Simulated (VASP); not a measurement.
Pb:

```
CELL_PARAMETERS angstrom
0.00000 2.47502 2.47502
2.47502 0.00000 2.47502
2.47502 2.47502 0.00000
ATOMIC_POSITIONS crystal
Pb 0.00000 0.00000 0.00000
```

Base run:

- Program: VASP 6.6.1
- Functional: PBE0
- Potentials or basis: VASP PAW PBE potentials, release 64 (Pb_d)
- Cutoff: 520 eV
- k mesh: 7 × 7 × 7
- Occupations: tetrahedron
- Spin: no spin polarisation

Its results: band gap on the k mesh zero (bands 7 and 8 overlap by 10.46 eV); pressure 2.9 GPa.

Question: The run is repeated on the same cell with these changes: functional from PBE0 to PBE-based screened hybrid with 25 % exact exchange; cutoff from 520 eV to 400 eV; occupations from tetrahedron to fermi-dirac, width 0.1 eV. What comes out?

Answer: Band gap on the k mesh zero (bands 7 and 8 overlap by 9.62 eV); pressure 1.7 GPa.

Caveats: the PAW data sets were made with another functional, which shifts forces and pressure a little; spin-orbit coupling is left out, which moves the levels of the heavy elements; tetrahedron occupations give inexact forces and stress in metals (at least some runs).

Timing: of two timed runs behind this, the shorter took 19 min of wall time and the longer 26 min, on one MPI rank of AMD EPYC 7R13 (Zen 3) or Intel Xeon 6975P-C (Granite Rapids). Of these: PBE0 single point, 19 min. Launch command: `mpirun -np 1 vasp_std > vasp.out`. The hosts were shared with other jobs.
